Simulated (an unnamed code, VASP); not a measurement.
# Ag in VASP and in the unnamed code

```
Ag
1.0
    -2.66089    2.66089    1.39501
     2.66089   -2.66089    1.39501
     2.66089    2.66089   -1.39501
Ag
2
Direct
  0.62500 0.87500 0.75000
  0.37500 0.12500 0.25000
```

Alike in both runs: functional PBE; k mesh 15 × 15 × 15; occupations fermi-dirac, width 0.1 eV; no spin polarisation.

The unnamed code relaxed the structure, and its values are those at the end. VASP's run is a single point on that final structure, the one shown.

|  | VASP | unnamed code |
| --- | --- | --- |
| version | VASP 6.6.1 | unnamed code |
| potentials or method | VASP PAW PBE potentials, release 64 (Ag) | PAW with the unnamed code's default frozen-core files, scalar-relativistic |
| plane-wave cutoff (eV) | 520 | 420 |
| valence electrons in the cell | 22 | 38 |

```csv
,VASP,unnamed code,unnamed code less VASP
pressure (GPa),-0.1,0.0,+0.10
```

The functional is the same, so the differences come from potentials, cutoffs and numerics. VASP's potentials hold 22 valence electrons a cell and the unnamed code's 38, so a difference there can come from the potentials and not from the codes.

Cost of the runs:

|  | VASP | unnamed code |
| --- | --- | --- |
| wall time | not given | 17 s |
| run on | 1 core | 1 thread |
| processor | Intel Xeon 6975P-C (Granite Rapids) | AMD EPYC 9R45 (Zen 5) |
| launch command | `mpirun -np 1 vasp_std > vasp.out` | `dft run input.yaml --threads 1 --pin off --max-ram 2048MiB --backend cpu --events-out ev --progress --plain --runs-dir out` |

Each run was timed once on a host shared with other jobs, which can slow it. The unnamed code's time covers its whole relaxation, of 5 steps. The unnamed code was a development build.
